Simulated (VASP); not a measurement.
# Tc3Sn (Fm-3m) in VASP: relaxation of cell and atoms with LDA

Aim: the relaxation of cell and atoms of Tc3Sn with LDA.

All numbers are computed with VASP 6.6.1; they aren't measurements. Logs are shortened: lines on timing, memory, paths and dates and some standing lists are left out, and cuts for length are marked.

### 1 The cell of the first run

Symmetry: Fm-3m, No. 225, cubic system. Conventional cell: a = 6.220 Å, b = 6.220 Å, c = 6.220 Å, α = 90.00°, β = 90.00°, γ = 90.00°. Within 3.6 Å of Sn (site symmetry m-3m) lie 14 Tc at 2.69 to 3.11 Å. Tc (site symmetry m-3m) has 8 Tc at 2.69 Å and 6 Sn at 3.11 Å within 3.6 Å. Within 3.6 Å of Tc (site symmetry -43m) lie 4 Sn at 2.69 Å and 10 Tc at 2.69 to 3.11 Å.

### 2 Relaxation of cell and atoms, LDA

File INCAR:

```
SYSTEM = Tc3Sn
ALGO = Normal ; EDIFF = 1E-6
EDIFFG = -0.02 ; ENCUT = 600
IBRION = 2 ; ISIF = 3
ISMEAR = 1 ; LASPH = .True.
LCHARG = .False. ; LREAL = .False.
LWAVE = .False. ; NELM = 100
NSW = 80 ; PREC = Accurate
SIGMA = 0.05
```

File KPOINTS:

```
k-points
0
Gamma
  6 6 6
  0 0 0
```

File POSCAR:

```
Tc3Sn
1.0
    0.0000000000      3.1098157237      3.1098157237
    3.1098157237      0.0000000000      3.1098157237
    3.1098157237      3.1098157237      0.0000000000
Sn Tc
1 3
Direct
    0.0000000000      0.0000000000      0.0000000000
    0.5000000000      0.5000000000      0.5000000000
    0.2500000000      0.2500000000      0.2500000000
    0.7500000000      0.7500000000      0.7500000000
```

Potentials or basis: VASP PAW LDA potentials, release 64 (Sn_d, Tc_pv).

Launch:

```sh
cat potpaw_LDA.64/Sn_d/POTCAR potpaw_LDA.64/Tc_pv/POTCAR > POTCAR
mpirun -np 1 vasp_std > vasp.out
```

OUTCAR:

```text
SYSTEM = Tc3Sn
   EDIFF = 1E-6
   EDIFFG = -0.02
   ENCUT = 600
   IBRION = 2
   ISIF = 3
   ISMEAR = 1
   LASPH = .True.
   LREAL = .False.
   NELM = 100
   NSW = 80
   PREC = Accurate

 ion  position               nearest neighbor table
   1  0.000  0.000  0.000-   4 2.69   4 2.69   4 2.69   3 2.69   4 2.69   3 2.69   3 2.69   3 2.69
                             2 3.11   2 3.11   2 3.11   2 3.11   2 3.11   2 3.11
   2  0.500  0.500  0.500-   3 2.69   3 2.69   3 2.69   3 2.69   4 2.69   4 2.69   4 2.69   4 2.69
                             1 3.11   1 3.11   1 3.11   1 3.11   1 3.11   1 3.11
   3  0.250  0.250  0.250-   1 2.69   1 2.69   1 2.69   1 2.69   2 2.69   2 2.69   2 2.69   2 2.69
                             4 3.11   4 3.11   4 3.11   4 3.11   4 3.11   4 3.11
   4  0.750  0.750  0.750-   2 2.69   2 2.69   2 2.69   1 2.69   2 2.69   1 2.69   1 2.69   1 2.69
                             3 3.11   3 3.11   3 3.11   3 3.11   3 3.11   3 3.11

  LATTYP: Found a face centered cubic cell.
 ALAT       =     6.2196314474

  Lattice vectors:

 A1 = (   0.0000000000,   3.1098157237,   3.1098157237)
 A2 = (   3.1098157237,   0.0000000000,   3.1098157237)
 A3 = (   3.1098157237,   3.1098157237,   0.0000000000)

Analysis of symmetry for initial positions (statically):
=====================================================================
 Subroutine PRICEL returns:
 Original cell was already a primitive cell.

 Routine SETGRP: Setting up the symmetry group for a
 face centered cubic supercell.

 Subroutine GETGRP returns: Found 48 space group operations
 (whereof 48 operations were pure point group operations)
 out of a pool of 48 trial point group operations.

The static configuration has the point symmetry O_h .

Analysis of symmetry for dynamics (positions and initial velocities):
=====================================================================
 Subroutine PRICEL returns:
 Original cell was already a primitive cell.

 Routine SETGRP: Setting up the symmetry group for a
 face centered cubic supercell.

 Subroutine GETGRP returns: Found 48 space group operations
 (whereof 48 operations were pure point group operations)
 out of a pool of 48 trial point group operations.

The dynamic configuration has the point symmetry O_h .

 Subroutine INISYM returns: Found 48 space group operations
 (whereof 48 operations are pure point group operations),
 and found     1 'primitive' translations

----------------------------------------------------------------------------------------

                                     Primitive cell

  volume of cell :      60.1498

  direct lattice vectors                    reciprocal lattice vectors
     0.000000000  3.109815724  3.109815724    -0.160781231  0.160781231  0.160781231
     3.109815724  0.000000000  3.109815724     0.160781231 -0.160781231  0.160781231
     3.109815724  3.109815724  0.000000000     0.160781231  0.160781231 -0.160781231

  length of vectors
     4.397943573  4.397943573  4.397943573     0.278481261  0.278481261  0.278481261

  position of ions in fractional coordinates (direct lattice)
     0.000000000  0.000000000  0.000000000
     0.500000000  0.500000000  0.500000000
     0.250000000  0.250000000  0.250000000
     0.750000000  0.750000000  0.750000000

  ion indices of the primitive-cell ions
   primitive index   ion index
                 1           1
                 2           2
                 3           3
                 4           4

----------------------------------------------------------------------------------------

 KPOINTS: k-points

Automatic generation of k-mesh.
 Grid dimensions read from file:
 generate k-points for:    6    6    6

 Generating k-lattice:

  Cartesian coordinates                     Fractional coordinates (reciprocal lattice)
    -0.026796872  0.026796872  0.026796872     0.166666667  0.000000000  0.000000000
     0.026796872 -0.026796872  0.026796872     0.000000000  0.166666667  0.000000000
     0.026796872  0.026796872 -0.026796872     0.000000000  0.000000000  0.166666667

  Length of vectors
     0.046413543  0.046413543  0.046413543

  Shift w.r.t. Gamma in fractional coordinates (k-lattice)
     0.000000000  0.000000000  0.000000000

 Subroutine IBZKPT returns following result:
 ===========================================

 Found     16 irreducible k-points:

 Following reciprocal coordinates:
            Coordinates               Weight
  0.000000  0.000000  0.000000      1.000000
  0.166667  0.000000  0.000000      8.000000
  0.333333  0.000000  0.000000      8.000000
  0.500000  0.000000  0.000000      4.000000
  0.166667  0.166667  0.000000      6.000000
  0.333333  0.166667  0.000000     24.000000
[... 8 lines left out ...]
 -0.333333  0.333333  0.166667     24.000000
 -0.333333  0.500000  0.166667     12.000000
   k-points           NKPTS =     16   k-points in BZ     NKDIM =     16   number of bands    NBANDS=     31
   number of dos      NEDOS =    301   number of ions     NIONS =      4
   total plane-waves  NPLWV =  46656
   dimension x,y,z NGX =    36 NGY =   36 NGZ =   36
   dimension x,y,z NGXF=    72 NGYF=   72 NGZF=   72
   ions per type =               1   3
   NGX,Y,Z   is equivalent  to a cutoff of  13.61, 13.61, 13.61 a.u.
   NGXF,Y,Z  is equivalent  to a cutoff of  27.22, 27.22, 27.22 a.u.
 SYSTEM =  Tc3Sn
   PREC   = accura    normal or accurate (medium, high low for compatibility)
   ISTART =      0    job   : 0-new  1-cont  2-samecut
   ICHARG =      2    charge: 1-file 2-atom 10-const
   ISPIN  =      1    spin polarized calculation?
   LNONCOLLINEAR =      F non collinear calculations
   LSORBIT =      F    spin-orbit coupling
   LASPH  =      T    aspherical Exc in radial PAW
   ENCUT  =  600.0 eV  44.10 Ry    6.64 a.u.   8.78  8.78  8.78*2*pi/ulx,y,z
   NELM   =    100;   NELMIN=  2; NELMDL= -5     # of ELM steps
   EDIFF  = 0.1E-05   stopping-criterion for ELM
   LREAL  =      F    real-space projection
   EDIFFG = -.2E-01   stopping-criterion for IOM
   NSW    =     80    number of steps for IOM
   IBRION =      2    ionic relax: 0-MD 1-quasi-New 2-CG
   NFREE  =      1    steps in history (QN), initial steepest desc. (CG)
   ISIF   =      3    stress and relaxation
   ISYM   =      2    0-nonsym 1-usesym 2-fastsym
   POTIM  = 0.5000    time-step for ionic-motion
   TEBEG  =    0.0;   TEEND  =   0.0 temperature during run
   PSTRESS=    0.0 pullay stress
   NELECT =      53.0000    total number of electrons
   NUPDOWN=      -1.0000    fix difference up-down
   EMIN   =  10.00;   EMAX   =-10.00  energy-range for DOS
   EFERMI =   0.00;   METHOD = LEGACY
   ISMEAR =     1;   SIGMA  =   0.05  broadening in eV -4-tet -1-fermi 0-gaus
   EFERMI_NEDOS =   21; number of points for ismear=-14 and -15
   IALGO  =     38    algorithm
   IMIX   =      4    mixing-type and parameters
     AMIX     =   0.40;   BMIX     =  1.00
     AMIX_MAG =   1.60;   BMIX_MAG =  1.00
  volume/ion in A,a.u.               =      15.04       101.48
  Fermi-wavevector in a.u.,A,eV,Ry     =   1.569479  2.965885 33.514739  2.463264
  Thomas-Fermi vector in A             =   2.671355
   LORBIT       =      0    0 simple, 1 ext, 2 COOP (PROOUT), +10 PAW based schemes
   GGA     = CA    functional components
   LHFCALC =     F    Hartree Fock is set to
   AEXX    =    0.0000 exact exchange contribution
   IVDW    =     0    specifies the selected vdW correction
   LEPSILON=     F    determine dielectric tensor
   LRPA    =     F    only Hartree local field effects (RPA)
 conjugate gradient relaxation of ions
 non-spin polarized calculation
 Methfessel and Paxton  Order N= 1 SIGMA  =   0.05
  energy-cutoff  :      600.00
  volume of cell :       60.15
 maximum number of plane-waves:      2044
   NGX = 17   NGY = 17   NGZ = 17

--------------------------------------- Ionic step        1  -------------------------------------------

 number of electron      52.9999994 magnetization

 Free energy of the ion-electron system (eV)
  ---------------------------------------------------
  ext. energy  EPLUGINS =         0.00000000
  ---------------------------------------------------
  free energy    TOTEN  =       -38.72315954 eV

  energy without entropy =      -38.72124866  energy(sigma->0) =      -38.72252258

------------------------ aborting loop because EDIFF is reached ----------------------------------------

  FORCE on cell =-STRESS in cart. coord.  units (eV):
  Direction    XX          YY          ZZ          XY          YZ          ZX
  --------------------------------------------------------------------------------------
  -------------------------------------------------------------------------------------
  Total        0.1647476      0.1647476      0.1647476      0.0000000      0.0000000      0.0000000
  in kB        4.3882935      4.3882935      4.3882935      0.0000000      0.0000000      0.0000000
  external PRESSURE =       4.3882935 kB  Pullay stress =       0.0000000 kB
[... 61 lines left out ...]
  energy  without entropy=      -38.7204601260  energy(sigma->0) =      -38.72171738

--------------------------------------- Ionic step        3  -------------------------------------------

 number of electron      52.9999993 magnetization

 Free energy of the ion-electron system (eV)
  ---------------------------------------------------
  ext. energy  EPLUGINS =         0.00000000
  ---------------------------------------------------
  free energy    TOTEN  =       -38.72329434 eV

  energy without entropy =      -38.72139273  energy(sigma->0) =      -38.72266047

 E-fermi :  13.1688     XC(G=0): -13.7085

 val. band max:       13.1659974738   @ k =  -0.3333   0.1667   0.0000
 cond. band min:      13.1834293211   @ k =   0.3333   0.1667   0.0000
 fundamental gap:      0.0174318473
 Fermi energy:        13.1688331605

 k-point     1 :       0.0000    0.0000    0.0000
  band No.  band energies     occupation
      1     -26.1666      2.00000
      2     -26.1666      2.00000
      3     -26.1666      2.00000
      4     -25.4549      2.00000
      5     -25.4549      2.00000
      6     -25.4549      2.00000
[... 564 lines left out ...]
  FREE ENERGIE OF THE ION-ELECTRON SYSTEM (eV)
  ---------------------------------------------------
  free  energy   TOTEN  =       -38.7232943359 eV

  energy  without entropy=      -38.7213927288  energy(sigma->0) =      -38.72266047

 reached required accuracy - stopping structural energy minimisation
```

Run time: 2.3 min. Hardware: 1 thread of Oxide Virtual Turin-like, shared host; peak memory 0.16 GiB.

Results:

* Free energy: -38.7233 eV
* Relaxed volume: 15.06 Å³/atom
* Relaxed cell: a = 4.400 Å, b = 4.400 Å, c = 4.400 Å, α = 60.00°, β = 60.00°, γ = 60.00°
* Space group after relaxing (to 0.1 Å): Fm-3m (No. 225)
* Energy gained by relaxing: 0.0 meV/atom
* Ionic steps: 3
* Pressure after relaxing: 0.0 GPa
* Band gap on the k mesh: zero (an odd number of electrons rules out a gap without spin polarisation)

Step by step:
```tsv
step	energy change (eV)	largest force (eV/Å)	pressure (GPa)	volume (Å³)
1	0.0000	0.0000	0.44	60.15
2	0.0008	0.0000	-1.15	60.51
3	-0.0001	0.0000	-0.01	60.25
```

Final structure:
```xyz
4
Lattice="0.0000 3.1115 3.1115 3.1115 0.0000 3.1115 3.1115 3.1115 0.0000" Properties=species:S:1:pos:R:3 pbc="T T T"
Sn    0.0000    0.0000    0.0000
Tc    3.1115    3.1115    3.1115
Tc    1.5557    1.5557    1.5557
Tc    4.6672    4.6672    4.6672
```

Levels at points of the mesh, in eV from the Fermi level:
| k point | band 23 | band 24 | band 25 | band 26 | band 27 | band 28 | band 29 | band 30 |
| --- | --- | --- | --- | --- | --- | --- | --- | --- |
| (0.00, 0.00, 0.00) | -2.76 | 0.72 | 0.72 | 0.79 | 0.79 | 0.79 | 1.54 | 1.54 |
| (0.50, 0.00, 0.00) | -2.08 | -1.20 | -1.20 | -0.88 | 0.53 | 0.53 | 0.74 | 0.74 |
| (0.50, 0.50, 0.00) | -2.66 | -1.75 | -0.54 | -0.54 | -0.05 | 0.17 | 0.49 | 1.44 |

Caveat: spin-orbit coupling is left out, which moves the levels of the heavy elements.
